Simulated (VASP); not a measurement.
A run of VASP 6.6.1:

File INCAR:

```
PREC = Accurate
ENCUT = 600
EDIFF = 1E-7
ISMEAR = 0
SIGMA = 0.02
LREAL = F
LASPH = T
NELM = 120
ALGO = Normal
ISIF = 3
LWAVE = F
LCHARG = F
GGA = CA
IBRION = 2
NSW = 100
EDIFFG = -0.002
GGA_COMPAT = F
NELMIN = 4
```

File KPOINTS:

```
Automatic mesh
0
Gamma
  10 10 10
```

Contents of POSCAR:

```
NaF
1.0
    0.0000000000      2.2511314900      2.2511314900
    2.2511314900      0.0000000000      2.2511314900
    2.2511314900      2.2511314900      0.0000000000
Na F
1 1
Direct
    0.0000000000      0.0000000000      0.0000000000
    0.5000000000      0.5000000000      0.5000000000
```

Potentials or basis: VASP PAW LDA potentials, release 64 (Na_pv, F).

Run with:

```bash
$ cat potpaw_LDA.64/Na_pv/POTCAR potpaw_LDA.64/F/POTCAR > POTCAR
$ mpirun -np 1 vasp_std > vasp.out
```

Hardware: 1 thread of Intel Xeon 8481C, on a shared host.

Question: How long does it take, and how much memory?

Answer: It took 18 s on 1 thread of Intel Xeon 8481C, with other jobs on the host, peak memory 0.14 GiB. Counts: scf iterations 19, k points 47, ion steps 2.
